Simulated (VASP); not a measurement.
# HWCl6 in VASP: notebook

HWCl6 is run at these levels: PBE; tasks: single point, relaxation of cell and atoms.

All numbers are computed with VASP 6.6.1; they aren't measurements. Logs are shortened: lines on timing, memory, paths and dates and some standing lists are left out, and cuts for length are marked.

**1. The cell of the first run**

It takes space group Immm (No. 71, orthorhombic). Conventional cell: a = 6.978 Å, b = 7.016 Å, c = 9.882 Å, α = 90.00°, β = 90.00°, γ = 90.00°. Within 3.5 Å of H (site symmetry mmm) lie 6 Cl at 2.62 to 2.63 Å. Within 3.1 Å of W (site symmetry mmm) lie 6 Cl at 2.32 Å. Cl (site symmetry m) has 1 W at 2.32 Å and 1 H at 2.63 Å within 3.1 Å. Cl (site symmetry mm2) has 1 W at 2.32 Å and 1 H at 2.62 Å within 3.1 Å.

The cell was generated, and may not be a known phase.

**2. Single point, PBE**

Input file INCAR:

```
PREC = Accurate ; ENCUT = 500
EDIFF = 1E-6 ; ISMEAR = 0
SIGMA = 0.15 ; LREAL = False
LASPH = True ; NELM = 120
ALGO = Normal ; ISIF = 2
LWAVE = False ; LCHARG = True
GGA = PE ; LELF = True
LVHAR = True ; NBANDS = 38
GGA_COMPAT = False
```

Input file KPOINTS:

```
regular mesh
0
Gamma
  3 3 3
```

Input file POSCAR:

```
HWCl6
1.0
   -3.4888959129      3.5079316104      4.9410978132
    3.4888959129     -3.5079316104      4.9410978132
    3.4888959129      3.5079316104     -4.9410978132
H W Cl
1 1 6
Direct
    0.0000000000      0.5000000000      0.5000000000
    0.5000000000      0.0000000000      0.5000000000
    0.2666168083      0.7648799070      0.0314967153
    0.2666168083      0.2351200930      0.5017369013
    0.7333831917      0.2351200930      0.9685032847
    0.7346034448      0.2346034448      0.5000000000
    0.2653965552      0.7653965552      0.5000000000
    0.7333831917      0.7648799070      0.4982630987
```

Potentials or basis: VASP PAW PBE potentials, release 64 (H, W_sv, Cl).

The run is started by

```bash
$ cat potpaw_PBE.64/H/POTCAR potpaw_PBE.64/W_sv/POTCAR potpaw_PBE.64/Cl/POTCAR > POTCAR
$ mpirun -np 1 vasp_std > vasp.out
```

OUTCAR:

```text
PREC = Accurate
   ENCUT = 500
   EDIFF = 1E-6
   ISMEAR = 0
   LREAL = False
   LASPH = True
   NELM = 120
   ISIF = 2
   GGA = PE

 ion  position               nearest neighbor table
   1  0.000  0.500  0.500-
   2  0.500  0.000  0.500-   3 2.32   5 2.32   4 2.32   8 2.32   7 2.32   6 2.32
   3  0.267  0.765  0.031-   2 2.32
   4  0.267  0.235  0.502-   2 2.32
   5  0.733  0.235  0.969-   2 2.32
   6  0.735  0.235  0.500-   2 2.32
   7  0.265  0.765  0.500-   2 2.32
   8  0.733  0.765  0.498-   2 2.32

  LATTYP: Found a body centered orthorhombic cell.
 ALAT       =     6.9777918258
 B/A-ratio  =     1.0054560807
 C/A-ratio  =     1.4162353755

  Lattice vectors:

 A1 = (  -3.4888959129,   3.5079316104,   4.9410978132)
 A2 = (   3.4888959129,  -3.5079316104,   4.9410978132)
 A3 = (   3.4888959129,   3.5079316104,  -4.9410978132)

Analysis of symmetry for initial positions (statically):
=====================================================================
 Subroutine PRICEL returns:
 Original cell was already a primitive cell.

 Routine SETGRP: Setting up the symmetry group for a
 body centered orthorhombic supercell.

 Subroutine GETGRP returns: Found  8 space group operations
 (whereof  8 operations were pure point group operations)
 out of a pool of  8 trial point group operations.

The static configuration has the point symmetry D_2h.

Analysis of symmetry for dynamics (positions and initial velocities):
=====================================================================
 Subroutine PRICEL returns:
 Original cell was already a primitive cell.

 Routine SETGRP: Setting up the symmetry group for a
 body centered orthorhombic supercell.

 Subroutine GETGRP returns: Found  8 space group operations
 (whereof  8 operations were pure point group operations)
 out of a pool of  8 trial point group operations.

The dynamic configuration has the point symmetry D_2h.

 Subroutine INISYM returns: Found  8 space group operations
 (whereof  8 operations are pure point group operations),
 and found     1 'primitive' translations

[... 89 lines left out ...]
   EDIFF  = 0.1E-05   stopping-criterion for ELM
   LREAL  =      F    real-space projection
   EDIFFG = 0.1E-04   stopping-criterion for IOM
   NSW    =      0    number of steps for IOM
   IBRION =     -1    ionic relax: 0-MD 1-quasi-New 2-CG
   NFREE  =      0    steps in history (QN), initial steepest desc. (CG)
   ISIF   =      2    stress and relaxation
   ISYM   =      2    0-nonsym 1-usesym 2-fastsym
   POTIM  = 0.5000    time-step for ionic-motion
   TEBEG  =    0.0;   TEEND  =   0.0 temperature during run
   PSTRESS=    0.0 pullay stress
   NELECT =      57.0000    total number of electrons
   NUPDOWN=      -1.0000    fix difference up-down
   EMIN   =  10.00;   EMAX   =-10.00  energy-range for DOS
   EFERMI =   0.00;   METHOD = LEGACY
   ISMEAR =     0;   SIGMA  =   0.15  broadening in eV -4-tet -1-fermi 0-gaus
   EFERMI_NEDOS =   21; number of points for ismear=-14 and -15
   IALGO  =     38    algorithm
   IMIX   =      4    mixing-type and parameters
     AMIX     =   0.40;   BMIX     =  1.00
     AMIX_MAG =   1.60;   BMIX_MAG =  1.00
  volume/ion in A,a.u.               =      30.24       204.05
  Fermi-wavevector in a.u.,A,eV,Ry     =   1.011173  1.910840 13.911568  1.022471
  Thomas-Fermi vector in A             =   2.144207
   LORBIT       =      0    0 simple, 1 ext, 2 COOP (PROOUT), +10 PAW based schemes
   GGA     = PE    functional components
   LHFCALC =     F    Hartree Fock is set to
   AEXX    =    0.0000 exact exchange contribution
   IVDW    =     0    specifies the selected vdW correction
   LEPSILON=     F    determine dielectric tensor
   LRPA    =     F    only Hartree local field effects (RPA)
 non-spin polarized calculation
 Gauss-broadening in eV      SIGMA  =   0.15
  energy-cutoff  :      500.00
  volume of cell :      241.89
 maximum number of plane-waves:      6179
 NGX is ok and might be reduce to    54
   NGX = 25   NGY = 25   NGZ = 25

 number of electron      56.9999997 magnetization

 Free energy of the ion-electron system (eV)
  ---------------------------------------------------
  ext. energy  EPLUGINS =         0.00000000
  ---------------------------------------------------
  free energy    TOTEN  =       -30.38722172 eV

  energy without entropy =      -30.32778749  energy(sigma->0) =      -30.35750460

 E-fermi :  -0.0868     XC(G=0):  -7.1779

 val. band max:       -0.2684890891   @ k =  -0.3333  -0.3333   0.3333
 cond. band min:      -0.0844857887   @ k =  -0.3333   0.3333   0.3333
 fundamental gap:      0.1840033004
 Fermi energy:        -0.0868442438

 k-point     1 :       0.0000    0.0000    0.0000
  band No.  band energies     occupation
      1     -76.5584      2.00000
      2     -40.6281      2.00000
      3     -40.6260      2.00000
      4     -40.6254      2.00000
      5     -15.8718      2.00000
      6     -15.0525      2.00000
[... 317 lines left out ...]
     37       7.7775      0.00000
     38       7.8435      0.00000

------------------------ aborting loop because EDIFF is reached ----------------------------------------

  FORCE on cell =-STRESS in cart. coord.  units (eV):
  Direction    XX          YY          ZZ          XY          YZ          ZX
  --------------------------------------------------------------------------------------
  -------------------------------------------------------------------------------------
  Total       -0.5252187     -0.4844102     -0.5323060     -0.0000000      0.0000000      0.0000000
  in kB       -3.4787901     -3.2084941     -3.5257325     -0.0000000      0.0000000      0.0000000
  external PRESSURE =      -3.4043389 kB  Pullay stress =       0.0000000 kB

 VOLUME and BASIS-vectors are now :
 -----------------------------------------------------------------------------
  energy-cutoff  :      500.00
  volume of cell :      241.89
      direct lattice vectors                 reciprocal lattice vectors
    -3.488895913  3.507931610  4.941097813     0.000000000  0.142534136  0.101192087
     3.488895913 -3.507931610  4.941097813     0.143311813  0.000000000  0.101192087
     3.488895913  3.507931610 -4.941097813     0.143311813  0.142534136  0.000000000

 POSITION                                       TOTAL-FORCE (eV/Angst)
 -----------------------------------------------------------------------------------
      3.48890      0.00000      0.00000         0.000000     -0.000000      0.000000
      0.00000      3.50793      0.00000         0.000000     -0.000000      0.000000
      1.84828     -1.63738      4.94110         0.066047      0.054182      0.000000
      1.64062      1.87055      0.00000        -0.066047      0.054182      0.000000
      1.64062      5.14532      0.00000        -0.066047     -0.054182      0.000000
     -0.00000      3.50793      2.31840         0.000000     -0.000000     -0.080907
      3.48890      0.00000      2.62270         0.000000     -0.000000      0.080907
      1.84828      1.63738      4.94110         0.066047     -0.054182     -0.000000
 -----------------------------------------------------------------------------------
    total drift:                                0.000000      0.000000      0.000000

  FREE ENERGIE OF THE ION-ELECTRON SYSTEM (eV)
  ---------------------------------------------------
  free  energy   TOTEN  =       -30.3872217185 eV

  energy  without entropy=      -30.3277874898  energy(sigma->0) =      -30.35750460
```

It took 2.2 min on 1 thread of Intel Xeon (Emerald Rapids), shared host; peak memory 0.42 GiB.

What came out:

* Free energy: -30.3872 eV
* Pressure: -0.3 GPa
* Largest force: 0.085 eV/Å
* Band gap on the k mesh: zero (an odd number of electrons rules out a gap without spin polarisation)

Forces on the atoms (eV/Å):
```
H    0.000  0.000  0.000
W    0.000  0.000  0.000
Cl   0.066  0.054  0.000
Cl  -0.066  0.054  0.000
Cl  -0.066 -0.054  0.000
Cl   0.000  0.000 -0.081
Cl   0.000  0.000  0.081
Cl   0.066 -0.054  0.000
```

Levels at points of the mesh, in eV from the Fermi level:
```csv
k point,band 26,band 27,band 28,band 29,band 30,band 31
"(0.00, 0.00, 0.00)",-1.54,-1.54,-1.54,-0.21,0.12,0.13
```

Caveat: the k points lie up to 0.37 Å⁻¹ apart, too coarse for converged energies and pressures of a metal; spin-orbit coupling is left out, which moves the levels of the heavy elements; an odd number of electrons without spin polarisation forces a metal; a magnetic or distorted state may lie lower.

**3. Relaxation of cell and atoms, PBE**

This run uses another cell than the first one, of 32.91 Å³/atom.

Input file INCAR:

```
SYSTEM = HWCl6
ALGO = Normal
EDIFF = 1E-7
EDIFFG = -0.08
ENCUT = 500
GGA = PE
GGA_COMPAT = .False.
IBRION = 2
ISIF = 3
ISMEAR = 0
LASPH = .True.
LCHARG = .False.
LREAL = .False.
LWAVE = .False.
NELM = 120
NELMIN = 4
NSW = 36
PREC = Accurate
SIGMA = 0.15
```

Input file KPOINTS:

```
k-points
0
Gamma
  2 2 2
  0 0 0
```

Input file POSCAR:

```
HWCl6
1.0
    0.0000000000      5.0869736300      5.0869736300
    5.0869736300      0.0000000000      5.0869736300
    5.0869736300      5.0869736300      0.0000000000
H W Cl
1 1 6
Direct
    0.0000000000      0.0000000000      0.0000000000
    0.5000000000      0.5000000000      0.5000000000
    0.7638121100      0.2361878900      0.2361878900
    0.2361878900      0.7638121100      0.7638121100
    0.2361878900      0.7638121100      0.2361878900
    0.7638121100      0.2361878900      0.7638121100
    0.2361878900      0.2361878900      0.7638121100
    0.7638121100      0.7638121100      0.2361878900
```

Potentials or basis: VASP PAW PBE potentials, release 64 (H, W_sv, Cl).

The run is started by

```bash
$ cat potpaw_PBE.64/H/POTCAR potpaw_PBE.64/W_sv/POTCAR potpaw_PBE.64/Cl/POTCAR > POTCAR
$ mpirun -np 1 vasp_std > vasp.out
```

OUTCAR:

```text
SYSTEM = HWCl6
   EDIFF = 1E-7
   EDIFFG = -0.08
   ENCUT = 500
   GGA = PE
   IBRION = 2
   ISIF = 3
   ISMEAR = 0
   LASPH = .True.
   LREAL = .False.
   NELM = 120
   NELMIN = 4
   NSW = 36
   PREC = Accurate

 ion  position               nearest neighbor table
   1  0.000  0.000  0.000-
   2  0.500  0.500  0.500-   3 2.68   4 2.68   5 2.68   6 2.68   7 2.68   8 2.68
   3  0.764  0.236  0.236-   2 2.68
   4  0.236  0.764  0.764-   2 2.68
   5  0.236  0.764  0.236-   2 2.68
   6  0.764  0.236  0.764-   2 2.68
   7  0.236  0.236  0.764-   2 2.68
   8  0.764  0.764  0.236-   2 2.68

  LATTYP: Found a face centered cubic cell.
 ALAT       =    10.1739472600

  Lattice vectors:

 A1 = (   0.0000000000,   5.0869736300,   5.0869736300)
[... 407 lines left out ...]
  free  energy   TOTEN  =       -30.2356459239 eV

  energy  without entropy=      -30.1939115624  energy(sigma->0) =      -30.21477874

[... ionic steps 4 to 9 ...]

--------------------------------------- Ionic step       10  -------------------------------------------

 number of electron      57.0000002 magnetization

------------------------ aborting loop because EDIFF is reached ----------------------------------------
[... 79 lines left out ...]
--------------------------------------- Ionic step       12  -------------------------------------------

 number of electron      57.0000002 magnetization

 Free energy of the ion-electron system (eV)
  ---------------------------------------------------
  ext. energy  EPLUGINS =         0.00000000
  ---------------------------------------------------
  free energy    TOTEN  =       -30.55704369 eV

  energy without entropy =      -30.53020470  energy(sigma->0) =      -30.54362419

 E-fermi :   0.0695     XC(G=0):  -7.3279

 val. band max:        0.0197459467   @ k =   0.0000   0.0000   0.0000
 cond. band min:       0.2369269254   @ k =   0.5000   0.5000   0.0000
 fundamental gap:      0.2171809787
 Fermi energy:         0.0695489285

 k-point     1 :       0.0000    0.0000    0.0000
  band No.  band energies     occupation
      1     -76.3218      2.00000
      2     -40.3935      2.00000
      3     -40.3935      2.00000
      4     -40.3935      2.00000
      5     -15.6787      2.00000
      6     -14.8214      2.00000
[... 135 lines left out ...]
  FREE ENERGIE OF THE ION-ELECTRON SYSTEM (eV)
  ---------------------------------------------------
  free  energy   TOTEN  =       -30.5570436890 eV

  energy  without entropy=      -30.5302047010  energy(sigma->0) =      -30.54362419

 reached required accuracy - stopping structural energy minimisation
```

OSZICAR:

```text
N       E                     dE             d eps       ncg     rms          rms(c)
DAV:   1     0.441121872856E+03    0.44112E+03   -0.25748E+04   228   0.135E+03
DAV:   2     0.105103442997E+02   -0.43061E+03   -0.42297E+03   274   0.289E+02
DAV:   3    -0.346304074370E+02   -0.45141E+02   -0.44917E+02   240   0.957E+01
[... 159 lines left out ...]
DAV:   6    -0.305570617253E+02    0.51798E-04   -0.13418E-04   226   0.596E-02    0.498E-02
DAV:   7    -0.305570446844E+02    0.17041E-04   -0.25148E-05   204   0.258E-02    0.135E-02
DAV:   8    -0.305570441142E+02    0.57023E-06   -0.20811E-06   214   0.701E-03    0.881E-03
DAV:   9    -0.305570436351E+02    0.47903E-06   -0.32452E-07   202   0.315E-03    0.399E-03
DAV:  10    -0.305570436890E+02   -0.53844E-07   -0.11530E-07   150   0.184E-03
  12 F= -.30557044E+02 E0= -.30543624E+02  d E =-.412665E-02
```

CONTCAR:

```text
HWCl6
   1.00000000000000
    -0.0000000000000000    4.8867952836726509    4.8867952836726509
     4.8867952836726509   -0.0000000000000000    4.8867952836726509
     4.8867952836726509    4.8867952836726509    0.0000000000000000
  H               W               Cl
     1     1     6
Direct
     0.0000000000000000    0.0000000000000000    0.0000000000000000
     0.5000000000000000    0.5000000000000000    0.5000000000000000
     0.7369515314144012    0.2630484685855991    0.2630484685855991
     0.2630484685855991    0.7369515314144012    0.7369515314144012
     0.2630484685855991    0.7369515314144012    0.2630484685855991
     0.7369515314144012    0.2630484685855991    0.7369515314144012
     0.2630484685855991    0.2630484685855991    0.7369515314144012
     0.7369515314144012    0.7369515314144012    0.2630484685855991

  0.00000000E+00  0.00000000E+00  0.00000000E+00
  0.00000000E+00  0.00000000E+00  0.00000000E+00
  0.00000000E+00  0.00000000E+00  0.00000000E+00
  0.00000000E+00  0.00000000E+00  0.00000000E+00
  0.00000000E+00  0.00000000E+00  0.00000000E+00
  0.00000000E+00  0.00000000E+00  0.00000000E+00
  0.00000000E+00  0.00000000E+00  0.00000000E+00
  0.00000000E+00  0.00000000E+00  0.00000000E+00
```

Wall time 9.7 min (1 thread of Intel Xeon 8481C, shared host); peak memory 0.43 GiB.

Results:

| Quantity | Value |
| --- | --- |
| Free energy | -30.5570 eV |
| Relaxed volume | 29.18 Å³/atom |
| Relaxed cell | a = 6.911 Å, b = 6.911 Å, c = 6.911 Å, α = 60.00°, β = 60.00°, γ = 60.00° |
| Space group after relaxing (to 0.1 Å) | Fm-3m (No. 225) |
| Energy gained by relaxing | 539.9 meV/atom |
| Ionic steps | 12 |
| Pressure after relaxing | 0.0 GPa |
| Largest force after relaxing | 0.045 eV/Å |
| Band gap on the k mesh | zero (an odd number of electrons rules out a gap without spin polarisation) |

Forces on the atoms (eV/Å):
```
H    0.000  0.000  0.000
W    0.000  0.000  0.000
Cl   0.045  0.000  0.000
Cl  -0.045  0.000  0.000
Cl   0.000  0.045  0.000
Cl   0.000 -0.045  0.000
Cl   0.000  0.000  0.045
Cl   0.000  0.000 -0.045
```

The path:
```
step  energy change (eV)  largest force (eV/Å)  pressure (GPa)  volume (Å³)
   1              0.0000                2.8893           -9.27       263.27
   2             -3.9777                0.2845            2.76       197.17
   3             -3.9976                0.6164            1.27       200.38
   4             -3.9955                0.5023            1.79       199.23
   5             -4.1182                0.1745            1.95       204.30
   6             -4.2118                0.5306            2.83       215.86
   7             -4.2869                0.2161            1.34       223.08
   8             -4.3131                0.1938           -0.45       233.56
   9             -4.3149                0.1158           -0.13       231.47
  10             -4.3148                0.1039           -0.08       231.16
  11             -4.3161                0.0893           -0.06       231.72
  12             -4.3190                0.0452            0.01       233.40
```

Final structure:
```xyz
8
Lattice="0.0000 4.8868 4.8868 4.8868 0.0000 4.8868 4.8868 4.8868 0.0000" Properties=species:S:1:pos:R:3 pbc="T T T"
H     0.0000    0.0000    0.0000
W     4.8868    4.8868    4.8868
Cl    2.5709    4.8868    4.8868
Cl    7.2027    4.8868    4.8868
Cl    4.8868    2.5709    4.8868
Cl    4.8868    7.2027    4.8868
Cl    4.8868    4.8868    2.5709
Cl    4.8868    4.8868    7.2027
```

Caveat: the k points lie up to 0.56 Å⁻¹ apart in the final cell, too coarse for converged energies and pressures of a metal; spin-orbit coupling is left out, which moves the levels of the heavy elements; an odd number of electrons without spin polarisation forces a metal; a magnetic or distorted state may lie lower; the relaxation stopped at a loose force limit of 0.08 eV/Å, so its end isn't a converged minimum.

The gap in the log of VASP goes by the Fermi energy; the results here count the filled bands.